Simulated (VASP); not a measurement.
A run of VASP 6.6.1:

INCAR

```
SYSTEM = Ag
PREC = Accurate
ENCUT = 520
EDIFF = 1E-8
ISMEAR = -1
SIGMA = 0.05
LREAL = .FALSE.
LASPH = .TRUE.
NELM = 60
ALGO = Normal
ISIF = 2
LWAVE = .FALSE.
LCHARG = .FALSE.
GGA = CA
LEFG = .TRUE.
NBANDS = 12
```

File KPOINTS:

```
regular mesh
0
G
  12 12 12
  0 0 0
```

File POSCAR:

```
Ag
1.0
    2.7514544691      0.0000000000      0.0000000000
    0.0000000000      2.7514544691      0.0000000000
    0.0000000000      0.0000000000      2.7514544691
Ag
1
Direct
    0.0000000000      0.0000000000      0.0000000000
```

Potentials or basis: VASP PAW LDA potentials, release 64 (Ag).

Run with:

```console
$ cat potpaw_LDA.64/Ag/POTCAR > POTCAR
$ mpirun -np 1 vasp_std > vasp.out
```

Hardware: 1 thread of Intel(R) Xeon(R) Platinum 8375C CPU @ 2.90GHz (Ice Lake) (shared host).

**Question.** How long does it take, and how much memory?

**Answer.** Run time: 10 s on 1 thread of Intel(R) Xeon(R) Platinum 8375C CPU @ 2.90GHz (Ice Lake), on a shared host, peak memory 0.13 GiB. Counts: scf iterations 12, k points 84.
